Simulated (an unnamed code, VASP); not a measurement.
**Two plane-wave programs on Si3B2O3**

```
CELL_PARAMETERS angstrom
6.14946 0.00000 0.00000
-3.07473 5.32559 0.00000
0.00000 0.00000 2.59624
ATOMIC_POSITIONS crystal
Si 0.41893 0.00000 0.50000
Si 0.58107 0.58107 0.50000
Si 0.00000 0.41893 0.50000
B 0.33333 0.66667 0.00000
B 0.66667 0.33333 0.00000
O 0.76327 0.00000 0.00000
O 0.23673 0.23673 0.00000
O 0.00000 0.76327 0.00000
```

Change from the starting cell: species swapped into the Ti3In3Rh2 type (P-62m, No. 189).

Alike in both runs: task single point; functional PBE; k mesh 3 × 3 × 6; occupations gaussian, width 0.1 eV; no spin polarisation.

|  | VASP | unnamed code |
| --- | --- | --- |
| version | VASP 6.6.1 | unnamed code |
| potentials or method | VASP PAW PBE potentials, release 64 (Si, B, O) | scalar-relativistic, plane waves, PAW |
| plane-wave cutoff (eV) | 520 | 420 |
| valence electrons in the cell | 36 | 36 |

The unnamed code gave:

| Property | Result |
| --- | --- |
| gap on the k mesh at the Fermi level (eV) | none |
| pressure (GPa) | -12.5 |
| traceless stress, the component that is largest in VASP (GPa) | 5.66 |
| rms of the force components (eV/Å) | 0.496 |

Task: What did VASP give for the same quantities?

Result: gap on the k mesh at the Fermi level (eV): none; pressure (GPa): -12.5; traceless stress, the component that is largest in VASP (GPa): 5.62; rms of the force components (eV/Å): 0.493.

Atom by atom the forces differ by 0.004 eV/Å (rms over components). A gap of «none» marks a metal or a gap that the smearing closes.

The k mesh is coarse, so the values compare programs but aren't converged.

Run times:

- unnamed code: 1.4 s of wall time on 1 thread of an Intel Xeon 6975P-C (Granite Rapids), started by `dft run input.yaml --threads 1 --pin off --max-ram 2048MiB --backend cpu --events-out ev --progress --plain --runs-dir out`.

Each run was timed once on a shared host, so it is rough. A time includes anything else that the run computed. The unnamed code was a development build. These times show the scale of the cost.
